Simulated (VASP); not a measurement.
# Nb2PdSe4 (I-42m) in VASP: single point with PBE

Aim: the single point of Nb2PdSe4 with PBE.

Program: VASP 6.6.1. These are calculated values, not measurements. Logs are shortened: lines on timing, memory, paths and dates and some standing lists are left out, and cuts for length are marked.

## 1. The cell of the first run

Symmetry: I-42m, No. 121, tetragonal system. Conventional cell: a = 5.473 Å, b = 5.473 Å, c = 11.827 Å, α = 90.00°, β = 90.00°, γ = 90.00°. Nb (site symmetry -4) has 4 Se at 2.49 Å within 3.3 Å. Within 3.3 Å of Pd (site symmetry -42m) lie 4 Se at 2.53 Å. Se (site symmetry m) has 2 Nb at 2.49 Å and 1 Pd at 2.53 Å within 3.3 Å.

The cell was generated, and may not be a known phase.

## 2. Single point, PBE

Input file INCAR:

```
PREC = Accurate
ENCUT = 500
EDIFF = 1E-6
ISMEAR = 0
SIGMA = 0.15
LREAL = False
LASPH = True
NELM = 120
ALGO = Normal
ISIF = 2
LWAVE = False
LCHARG = False
GGA = PE
NBANDS = 39
GGA_COMPAT = False
```

Input file KPOINTS:

```
regular mesh
0
Gamma
  3 3 3
```

Input file POSCAR:

```
Nb2PdSe4
1.0
   -2.7367060227      2.7367060227      5.9135294548
    2.7367060227     -2.7367060227      5.9135294548
    2.7367060227      2.7367060227     -5.9135294548
Nb Pd Se
2 1 4
Direct
    0.7500000000      0.2500000000      0.5000000000
    0.2500000000      0.7500000000      0.5000000000
    0.0000000000      0.0000000000      0.0000000000
    0.3903920788      0.3903920788      0.5433923547
    0.8469997241      0.8469997241      0.4566076453
    0.6096079212      0.1530002759      0.0000000000
    0.1530002759      0.6096079212      0.0000000000
```

Potentials or basis: VASP PAW PBE potentials, release 64 (Nb_sv, Pd, Se).

Launch:

```bash
$ cat potpaw_PBE.64/Nb_sv/POTCAR potpaw_PBE.64/Pd/POTCAR potpaw_PBE.64/Se/POTCAR > POTCAR
$ mpirun -np 1 vasp_std > vasp.out
```

OUTCAR:

```text
PREC = Accurate
   ENCUT = 500
   EDIFF = 1E-6
   ISMEAR = 0
   LREAL = False
   LASPH = True
   NELM = 120
   ISIF = 2
   GGA = PE

 ion  position               nearest neighbor table
   1  0.750  0.250  0.500-   5 2.49   6 2.49   7 2.49   4 2.49
   2  0.250  0.750  0.500-   5 2.49   7 2.49   6 2.49   4 2.49
   3  0.000  0.000  0.000-   4 2.53   6 2.53   7 2.53   5 2.53
   4  0.390  0.390  0.543-   1 2.49   2 2.49   3 2.53
   5  0.847  0.847  0.457-   1 2.49   2 2.49   3 2.53
   6  0.610  0.153  0.000-   1 2.49   2 2.49   3 2.53
   7  0.153  0.610  0.000-   2 2.49   1 2.49   3 2.53

  LATTYP: Found a body centered tetragonal cell.
 ALAT       =     5.4734120454
 C/A-ratio  =     2.1608201267

  Lattice vectors:

 A1 = (  -2.7367060227,   2.7367060227,   5.9135294548)
 A2 = (   2.7367060227,  -2.7367060227,   5.9135294548)
 A3 = (   2.7367060227,   2.7367060227,  -5.9135294548)

Analysis of symmetry for initial positions (statically):
=====================================================================
 Subroutine PRICEL returns:
 Original cell was already a primitive cell.

 Routine SETGRP: Setting up the symmetry group for a
 body centered tetragonal supercell.

 Subroutine GETGRP returns: Found  8 space group operations
 (whereof  8 operations were pure point group operations)
 out of a pool of 16 trial point group operations.

The static configuration has the point symmetry D_2d.

Analysis of symmetry for dynamics (positions and initial velocities):
=====================================================================
 Subroutine PRICEL returns:
 Original cell was already a primitive cell.

 Routine SETGRP: Setting up the symmetry group for a
 body centered tetragonal supercell.

 Subroutine GETGRP returns: Found  8 space group operations
 (whereof  8 operations were pure point group operations)
 out of a pool of 16 trial point group operations.

The dynamic configuration has the point symmetry D_2d.

 Subroutine INISYM returns: Found  8 space group operations
 (whereof  8 operations are pure point group operations),
 and found     1 'primitive' translations

----------------------------------------------------------------------------------------

                                     Primitive cell

[... 82 lines left out ...]
   LREAL  =      F    real-space projection
   EDIFFG = 0.1E-04   stopping-criterion for IOM
   NSW    =      0    number of steps for IOM
   IBRION =     -1    ionic relax: 0-MD 1-quasi-New 2-CG
   NFREE  =      0    steps in history (QN), initial steepest desc. (CG)
   ISIF   =      2    stress and relaxation
   ISYM   =      2    0-nonsym 1-usesym 2-fastsym
   POTIM  = 0.5000    time-step for ionic-motion
   TEBEG  =    0.0;   TEEND  =   0.0 temperature during run
   PSTRESS=    0.0 pullay stress
   NELECT =      60.0000    total number of electrons
   NUPDOWN=      -1.0000    fix difference up-down
   EMIN   =  10.00;   EMAX   =-10.00  energy-range for DOS
   EFERMI =   0.00;   METHOD = LEGACY
   ISMEAR =     0;   SIGMA  =   0.15  broadening in eV -4-tet -1-fermi 0-gaus
   EFERMI_NEDOS =   21; number of points for ismear=-14 and -15
   IALGO  =     38    algorithm
   IMIX   =      4    mixing-type and parameters
     AMIX     =   0.40;   BMIX     =  1.00
     AMIX_MAG =   1.60;   BMIX_MAG =  1.00
  volume/ion in A,a.u.               =      25.31       170.79
  Fermi-wavevector in a.u.,A,eV,Ry     =   1.141136  2.156435 17.717402  1.302192
  Thomas-Fermi vector in A             =   2.277837
   LORBIT       =      0    0 simple, 1 ext, 2 COOP (PROOUT), +10 PAW based schemes
   GGA     = PE    functional components
   LHFCALC =     F    Hartree Fock is set to
   AEXX    =    0.0000 exact exchange contribution
   IVDW    =     0    specifies the selected vdW correction
   LEPSILON=     F    determine dielectric tensor
   LRPA    =     F    only Hartree local field effects (RPA)
 non-spin polarized calculation
 Gauss-broadening in eV      SIGMA  =   0.15
  energy-cutoff  :      500.00
  volume of cell :      177.16
 maximum number of plane-waves:      4510
 NGX is ok and might be reduce to    54
   NGX = 25   NGY = 25   NGZ = 25

 number of electron      60.0000002 magnetization

 Free energy of the ion-electron system (eV)
  ---------------------------------------------------
  ext. energy  EPLUGINS =         0.00000000
  ---------------------------------------------------
  free energy    TOTEN  =       -42.16322646 eV

  energy without entropy =      -42.08794196  energy(sigma->0) =      -42.12558421

 E-fermi :   4.9915     XC(G=0):  -9.5918

 val. band max:        4.9721317817   @ k =  -0.3333   0.3333   0.3333
 cond. band min:       5.0554812118   @ k =   0.3333   0.3333  -0.0000
 fundamental gap:      0.0833494301
 Fermi energy:         4.9914602885

 k-point     1 :       0.0000    0.0000    0.0000
  band No.  band energies     occupation
      1     -50.7772      2.00000
      2     -50.7720      2.00000
      3     -26.9254      2.00000
      4     -26.9254      2.00000
      5     -26.8645      2.00000
      6     -26.8645      2.00000
[... 241 lines left out ...]
     38       8.0710      0.00000
     39       8.1479      0.00000

------------------------ aborting loop because EDIFF is reached ----------------------------------------

  FORCE on cell =-STRESS in cart. coord.  units (eV):
  Direction    XX          YY          ZZ          XY          YZ          ZX
  --------------------------------------------------------------------------------------
  -------------------------------------------------------------------------------------
  Total       -0.4254366     -0.4254366     -0.5153772      0.0000000     -0.0000000      0.0000000
  in kB       -3.8475332     -3.8475332     -4.6609318      0.0000000     -0.0000000      0.0000000
  external PRESSURE =      -4.1186661 kB  Pullay stress =       0.0000000 kB

 VOLUME and BASIS-vectors are now :
 -----------------------------------------------------------------------------
  energy-cutoff  :      500.00
  volume of cell :      177.16
      direct lattice vectors                 reciprocal lattice vectors
    -2.736706023  2.736706023  5.913529455     0.000000000  0.182701392  0.084551874
     2.736706023 -2.736706023  5.913529455     0.182701392  0.000000000  0.084551874
     2.736706023  2.736706023 -5.913529455     0.182701392  0.182701392  0.000000000

 POSITION                                       TOTAL-FORCE (eV/Angst)
 -----------------------------------------------------------------------------------
      0.00000      2.73671      2.95676         0.000000      0.000000      0.000000
      2.73671      0.00000      2.95676         0.000000      0.000000     -0.000000
      0.00000      0.00000      0.00000         0.000000      0.000000      0.000000
      1.48711      1.48711      1.40382        -0.006236     -0.006236      0.062538
      1.24960      1.24960      7.31735         0.006236      0.006236      0.062538
     -1.24960      1.24960      4.50971        -0.006236      0.006236     -0.062538
      1.24960     -1.24960      4.50971         0.006236     -0.006236     -0.062538
 -----------------------------------------------------------------------------------
    total drift:                               -0.000002     -0.000002     -0.000003

  FREE ENERGIE OF THE ION-ELECTRON SYSTEM (eV)
  ---------------------------------------------------
  free  energy   TOTEN  =       -42.1632264636 eV

  energy  without entropy=      -42.0879419600  energy(sigma->0) =      -42.12558421
```

Run time: 1.8 min. Hardware: 1 thread of Intel Xeon 8481C, shared host; peak memory 0.38 GiB.

What came out:

| Property | Result |
| --- | --- |
| Free energy | -42.1632 eV |
| Pressure | -0.4 GPa |
| Largest force | 0.063 eV/Å |
| Band gap on the k mesh | zero (bands 30 and 31 overlap by 0.41 eV) |

Forces on the atoms (eV/Å):
```
Nb   0.000  0.000  0.000
Nb   0.000  0.000  0.000
Pd   0.000  0.000  0.000
Se  -0.006 -0.006  0.063
Se   0.006  0.006  0.063
Se  -0.006  0.006 -0.063
Se   0.006 -0.006 -0.063
```

Stress tensor (GPa, compression positive):
```
-0.38  0.00  0.00
 0.00 -0.38  0.00
 0.00  0.00 -0.47
```

Caveat: the k points lie up to 0.42 Å⁻¹ apart.

The gap in the log of VASP goes by the Fermi energy; the results here count the filled bands.